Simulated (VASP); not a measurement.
# MgSe (Fm-3m) in VASP: further runs, part 2 of 2

VASP 6.6.1. The steps go on from the part before.

## (4) Elastic constants, r2SCAN

This run uses another cell than the first one, of 17.41 Å³/atom.

The input, INCAR:

```
SYSTEM = MgSe
ALGO     = Normal         ! electronic algorithm
EDIFF    = 1E-8           ! SCF threshold, eV
ENCUT    = 660            ! plane-wave cutoff, eV
GGA_COMPAT= .FALSE.      
IBRION   = 6              ! ionic algorithm
ISIF     = 3              ! what is computed and relaxed
ISMEAR   = 0              ! smearing method
LASPH    = .TRUE.         ! aspherical terms in the spheres
LCHARG   = .FALSE.        ! write CHGCAR
LMIXTAU  = .TRUE.       
LREAL    = .FALSE.        ! projectors in reciprocal space
LWAVE    = .FALSE.        ! write WAVECAR
METAGGA  = R2SCAN         ! meta-GGA
NELM     = 120            ! most SCF steps
NFREE    = 2            
NSW      = 1              ! ionic steps
POTIM    = 0.015          ! step
PREC     = Accurate       ! precision mode
SIGMA    = 0.01           ! smearing width, eV
```

The input, KPOINTS:

```
k-points
0
G
  8 8 8
  0 0 0
```

The input, POSCAR:

```
MgSe
1.0
    0.0000000000      2.5916606165      2.5916606165
    2.5916606165      0.0000000000      2.5916606165
    2.5916606165      2.5916606165      0.0000000000
Mg Se
1 1
Direct
    0.0000000000      0.0000000000      0.0000000000
    0.5000000000      0.5000000000      0.5000000000
```

Potentials or basis: VASP PAW PBE potentials, release 64 (Mg, Se).

On the command line:

```bash
$ cat potpaw_PBE.64/Mg/POTCAR potpaw_PBE.64/Se/POTCAR > POTCAR
$ mpirun -np 1 vasp_std > vasp.out
```

OUTCAR:

```text
SYSTEM = MgSe
   EDIFF = 1E-8
   ENCUT = 660
   IBRION = 6
   ISIF = 3
   ISMEAR = 0
   LASPH = .TRUE.
   LREAL = .FALSE.
   METAGGA = R2SCAN
   NELM = 120
   NFREE = 2
   NSW = 1
   POTIM = 0.015
   PREC = Accurate

 ion  position               nearest neighbor table
   1  0.000  0.000  0.000-   2 2.59   2 2.59   2 2.59   2 2.59   2 2.59   2 2.59
   2  0.500  0.500  0.500-   1 2.59   1 2.59   1 2.59   1 2.59   1 2.59   1 2.59

  LATTYP: Found a face centered cubic cell.
 ALAT       =     5.1833212330

  Lattice vectors:

 A1 = (   0.0000000000,   2.5916606165,   2.5916606165)
 A2 = (   2.5916606165,   0.0000000000,   2.5916606165)
 A3 = (   2.5916606165,   2.5916606165,   0.0000000000)

Analysis of symmetry for initial positions (statically):
=====================================================================
 Subroutine PRICEL returns:
 Original cell was already a primitive cell.

 Routine SETGRP: Setting up the symmetry group for a
 face centered cubic supercell.

 Subroutine GETGRP returns: Found 48 space group operations
 (whereof 48 operations were pure point group operations)
 out of a pool of 48 trial point group operations.

The static configuration has the point symmetry O_h .

Analysis of symmetry for dynamics (positions and initial velocities):
=====================================================================
 Subroutine PRICEL returns:
 Original cell was already a primitive cell.

 Routine SETGRP: Setting up the symmetry group for a
 face centered cubic supercell.

 Subroutine GETGRP returns: Found 48 space group operations
 (whereof 48 operations were pure point group operations)
 out of a pool of 48 trial point group operations.

The dynamic configuration has the point symmetry O_h .

 Subroutine INISYM returns: Found 48 space group operations
 (whereof 48 operations are pure point group operations),
 and found     1 'primitive' translations

----------------------------------------------------------------------------------------

                                     Primitive cell

  volume of cell :      34.8148

  direct lattice vectors                    reciprocal lattice vectors
     0.000000000  2.591660617  2.591660617    -0.192926495  0.192926495  0.192926495
     2.591660617  0.000000000  2.591660617     0.192926495 -0.192926495  0.192926495
     2.591660617  2.591660617  0.000000000     0.192926495  0.192926495 -0.192926495

  length of vectors
     3.665161593  3.665161593  3.665161593     0.334158492  0.334158492  0.334158492

  position of ions in fractional coordinates (direct lattice)
     0.000000000  0.000000000  0.000000000
[... 239 lines left out ...]
------------------------ aborting loop because EDIFF is reached ----------------------------------------
[... 67 lines left out ...]
--------------------------------------- Ionic step       17  -------------------------------------------

 number of electron       8.0000000 magnetization

 Free energy of the ion-electron system (eV)
  ---------------------------------------------------
  ext. energy  EPLUGINS =         0.00000000
  ---------------------------------------------------
  free energy    TOTEN  =       -21.14154199 eV

  energy without entropy =      -21.14154199  energy(sigma->0) =      -21.14154199

 E-fermi :   4.4510     XC(G=0): -10.5314

 val. band max:        4.3607773940   @ k =   0.0000   0.0000   0.0000
 cond. band min:       7.0772413513   @ k =   0.5000   0.5000   0.0000
 fundamental gap:      2.7164639573
 Fermi energy:         4.4510218584

 k-point     1 :       0.0000    0.0000    0.0000
  band No.  band energies     occupation
      1     -10.0063      2.00000
      2       4.3604      2.00000
      3       4.3608      2.00000
      4       4.3608      2.00000
      5       9.0755      0.00000
      6      12.2730      0.00000
      7      12.2730      0.00000
      8      12.2734      0.00000
[... 243 lines left out ...]
 k-point    24 :      -0.3750    0.2500    0.1250
  band No.  band energies     occupation
      1      -8.1937      2.00000
      2      -0.9562      2.00000
      3       1.5839      2.00000
      4       2.7968      2.00000
      5      10.0745      0.00000
      6      10.7584      0.00000
      7      13.3572      0.00000
      8      14.9482      0.00000

 [... further k-points ...]

------------------------ aborting loop because EDIFF is reached ----------------------------------------

  FORCE on cell =-STRESS in cart. coord.  units (eV):
  Direction    XX          YY          ZZ          XY          YZ          ZX
  --------------------------------------------------------------------------------------
  -------------------------------------------------------------------------------------
  Total        3.1986558      3.1899039      3.1899039     -0.0000000     -0.0000000     -0.0000000
  in kB      147.2020005    146.7992385    146.7992385     -0.0000000     -0.0000000     -0.0000000
  external PRESSURE =     146.9334925 kB  Pullay stress =       0.0000000 kB
[... 17 lines left out ...]
  FREE ENERGIE OF THE ION-ELECTRON SYSTEM (eV)
  ---------------------------------------------------
  free  energy   TOTEN  =       -21.1415419910 eV

  energy  without entropy=      -21.1415419910  energy(sigma->0) =      -21.14154199

 INTERNAL STRAIN TENSORS FROM STRAINED CELLS
 ============================================

 INTERNAL STRAIN TENSOR FOR ION    1 for displacements in x,y,z  (eV/Angst):
          X           Y           Z          XY          YZ          ZX
  --------------------------------------------------------------------------------
  x    -0.00000    -0.00000     0.00000    -0.00000     0.00000    -0.00000
  y     0.00000    -0.00000    -0.00000     0.00000    -0.00000     0.00000
  z    -0.00000     0.00000     0.00000    -0.00000    -0.00000     0.00000

 INTERNAL STRAIN TENSORS FROM DISPLACED ATOMS
 ============================================

 INTERNAL STRAIN TENSOR FOR ION    1 for displacements in x,y,z  (eV/Angst):
          X           Y           Z          XY          YZ          ZX
  --------------------------------------------------------------------------------
  x     0.00000     0.00000     0.00000     0.00000     0.00000     0.00000
  y     0.00000     0.00000     0.00000     0.00000     0.00000     0.00000
  z     0.00000     0.00000     0.00000     0.00000     0.00000     0.00000

 INTERNAL STRAIN TENSOR FOR ION    2 for displacements in x,y,z  (eV/Angst):
          X           Y           Z          XY          YZ          ZX
  --------------------------------------------------------------------------------
  x     0.00000     0.00000     0.00000     0.00000     0.00000     0.00000
  y     0.00000     0.00000     0.00000     0.00000     0.00000     0.00000
  z     0.00000     0.00000     0.00000     0.00000     0.00000     0.00000

 Eigenvectors and eigenvalues of the dynamical matrix
 ----------------------------------------------------

   1 f  =    8.282732 THz    52.041937 2PiTHz  276.282186 cm-1    34.254610 meV
             X         Y         Z           dx          dy          dz
      0.000000  0.000000  0.000000     0.000000   -0.874214    0.000000
      2.591661  2.591661  2.591661     0.000000    0.485542    0.000000
[... 21 lines left out ...]
   6 f/i=    0.003761 THz     0.023630 2PiTHz    0.125447 cm-1     0.015553 meV
             X         Y         Z           dx          dy          dz
      0.000000  0.000000  0.000000     0.132126   -0.038252    0.465650
      2.591661  2.591661  2.591661     0.237892   -0.068872    0.838399

--------------------------------------------------------------------------------------------------------

 ELASTIC MODULI CONTR FROM IONIC RELAXATION (kBar)
 Direction    XX          YY          ZZ          XY          YZ          ZX
 --------------------------------------------------------------------------------
 XX           0.0000      0.0000      0.0000      0.0000      0.0000      0.0000
 YY           0.0000      0.0000      0.0000      0.0000      0.0000      0.0000
 ZZ           0.0000      0.0000      0.0000      0.0000      0.0000      0.0000
 XY           0.0000      0.0000      0.0000      0.0000      0.0000      0.0000
 YZ           0.0000      0.0000      0.0000      0.0000      0.0000      0.0000
 ZX           0.0000      0.0000      0.0000      0.0000      0.0000      0.0000
 --------------------------------------------------------------------------------

 TOTAL ELASTIC MODULI (kBar)
 Direction    XX          YY          ZZ          XY          YZ          ZX
 --------------------------------------------------------------------------------
 XX        2365.9913    443.8571    443.8571     -0.0000     -0.0000      0.0000
 YY         443.8571   2365.9913    443.8571     -0.0000     -0.0000      0.0000
 ZZ         443.8571    443.8571   2365.9913     -0.0000     -0.0000      0.0000
 XY          -0.0000     -0.0000     -0.0000    583.9877      0.0000     -0.0000
 YZ          -0.0000     -0.0000     -0.0000      0.0000    583.9877      0.0000
 ZX           0.0000      0.0000      0.0000     -0.0000      0.0000    583.9877
 --------------------------------------------------------------------------------
```

Run time: 53 min. Hardware: 1 thread of Oxide Virtual Turin-like, shared host; peak memory 0.26 GiB.

What came out:

| Quantity | Value |
| --- | --- |
| Elastic constants C11, C12, C44 | 251, 59, 58 GPa |
| Voigt bulk modulus | 123 GPa |
| Highest phonon frequency at Γ, LO-TO splitting left out | 276 cm⁻¹ |

Phonon frequencies in cm⁻¹ (negative: imaginary):
```
              q point        frequencies
(0.000, 0.000, 0.000)  0 0 0 276 276 276
```

Elastic tensor in Voigt notation (GPa, in the Cartesian axes of the cell as first typed):
```
251  59  59   0   0   0
 59 251  59   0   0   0
 59  59 251   0   0   0
  0   0   0  58   0   0
  0   0   0   0  58   0
  0   0   0   0   0  58
```

Clamped-ion elastic tensor (GPa):
```
251  59  59   0   0   0
 59 251  59   0   0   0
 59  59 251   0   0   0
  0   0   0  58   0   0
  0   0   0   0  58   0
  0   0   0   0   0  58
```

On the elastic constants: the cell is under a pressure of 14.7 GPa, the mean of the first three numbers on the first "in kB" line of OUTCAR. That line isn't among those quoted here. By convention, VASP's IBRION = 6 tables give the curvature of the energy in logarithmic strain, while the moduli and stability follow from the slopes of stress against strain. In a stressed cell the two differ by the pressure in the nine constants of the upper-left block (C11, C12, …, C33). So 14.7 GPa was added to those nine, and the others, such as C44, are unchanged. That makes C11 251 GPa in place of 237, and the Voigt bulk modulus 123 GPa in place of 108. The table in the OUTCAR excerpt is as VASP printed it.

Caveat: the cell is under stress, which shifts elastic constants; the PAW data sets were made with another functional, which shifts forces and pressure a little.

## (5) Elastic constants, r2SCAN

This run uses another cell than the first one, of 20.48 Å³/atom.

The input, INCAR:

```
PREC = Accurate
ENCUT = 660
EDIFF = 1E-8
ISMEAR = 0
SIGMA = 0.01
LREAL = False
LASPH = True
NELM = 120
ALGO = Normal
ISIF = 3
LWAVE = False
LCHARG = True
METAGGA = R2SCAN
LMIXTAU = True
NBANDS = 11
IBRION = 6
NFREE = 2
POTIM = 0.015
NSW = 1
GGA_COMPAT = False
```

The input, KPOINTS:

```
regular mesh
0
Gamma
  8 8 8
```

The input, POSCAR:

```
MgSe
1.0
    0.0000000000      2.7361027654      2.7361027654
    2.7361027654      0.0000000000      2.7361027654
    2.7361027654      2.7361027654      0.0000000000
Mg Se
1 1
Direct
    0.0000000000      0.0000000000      0.0000000000
    0.5000000000      0.5000000000      0.5000000000
```

On the command line:

```bash
$ cat potpaw_PBE.64/Mg/POTCAR potpaw_PBE.64/Se/POTCAR > POTCAR
$ mpirun -np 1 vasp_std > vasp.out
```

Run time: 69 min. Hardware: 1 thread of Oxide Virtual Turin-like, shared host; peak memory 0.3 GiB.

Results (log left out):

* Elastic constants C11, C12, C44: 124, 37, 49 GPa
* Voigt bulk modulus: 66 GPa
* Highest phonon frequency at Γ, LO-TO splitting left out: 182 cm⁻¹

Phonon frequencies in cm⁻¹ (negative: imaginary):
```tsv
q point	frequencies
(0.000, 0.000, 0.000)	-1 -1 -1 182 182 182
```

Elastic tensor in Voigt notation (GPa, in the Cartesian axes of the cell as first typed):
```
124  37  37   0   0   0
 37 124  37   0   0   0
 37  37 124   0   0   0
  0   0   0  49   0   0
  0   0   0   0  49   0
  0   0   0   0   0  49
```

Clamped-ion elastic tensor (GPa):
```
124  37  37   0   0   0
 37 124  37   0   0   0
 37  37 124   0   0   0
  0   0   0  49   0   0
  0   0   0   0  49   0
  0   0   0   0   0  49
```

Caveat: the PAW data sets were made with another functional, which shifts forces and pressure a little.

## (6) Elastic constants, r2SCAN

This run uses another cell than the first one, of 19.92 Å³/atom.

The input, INCAR:

```
SYSTEM = MgSe
  PREC = Accurate
  ENCUT = 660
  EDIFF = 1E-8
  ISMEAR = 0
  SIGMA = 0.01
  LREAL = .False.
  LASPH = .True.
  NELM = 120
  ALGO = Normal
  ISIF = 3
  LWAVE = .False.
  LCHARG = .True.
  METAGGA = R2SCAN
  LMIXTAU = .True.
  NBANDS = 11
  IBRION = 6
  NFREE = 2
  POTIM = 0.015
  NSW = 1
  GGA_COMPAT = .False.
```

The input, KPOINTS:

```
regular mesh
0
Gamma
  8 8 8
  0 0 0
```

The input, POSCAR:

```
MgSe
1.0
    0.0000000000      2.7106367854      2.7106367854
    2.7106367854      0.0000000000      2.7106367854
    2.7106367854      2.7106367854      0.0000000000
Mg Se
1 1
Direct
    0.0000000000      0.0000000000      0.0000000000
    0.5000000000      0.5000000000      0.5000000000
```

Potentials or basis: VASP PAW PBE potentials, release 64 (Mg, Se).

On the command line:

```bash
$ cat potpaw_PBE.64/Mg/POTCAR potpaw_PBE.64/Se/POTCAR > POTCAR
$ mpirun -np 1 vasp_std > vasp.out
```

It took 70 min on 1 thread of Oxide Virtual Turin-like, shared host; peak memory 0.3 GiB.

The run converged. Its results:

```yaml
Elastic_constants_C11_C12_C44: 141, 40, 50 GPa
Voigt_bulk_modulus: 74 GPa
Highest_phonon_frequency_at_Γ_LO-TO_splitting_left_out: 199 cm⁻¹
```

Phonon frequencies in cm⁻¹ (negative: imaginary):
| q point | frequencies |
| --- | --- |
| (0.000, 0.000, 0.000) | -1 -1 -1 199 199 199 |

Elastic tensor in Voigt notation (GPa, in the Cartesian axes of the cell as first typed):
```
141  40  40   0   0   0
 40 141  40   0   0   0
 40  40 141   0   0   0
  0   0   0  50   0   0
  0   0   0   0  50   0
  0   0   0   0   0  50
```

Clamped-ion elastic tensor (GPa):
```
141  40  40   0   0   0
 40 141  40   0   0   0
 40  40 141   0   0   0
  0   0   0  50   0   0
  0   0   0   0  50   0
  0   0   0   0   0  50
```

On the elastic constants: here the cell is under a pressure of 1.6 GPa, so 1.6 GPa was added to the nine constants of the upper-left block (C11, C12, …, C33). That makes C11 141 GPa in place of 140, and the Voigt bulk modulus 74 GPa in place of 72.

Caveat: the cell is under stress, which shifts elastic constants; the PAW data sets were made with another functional, which shifts forces and pressure a little.
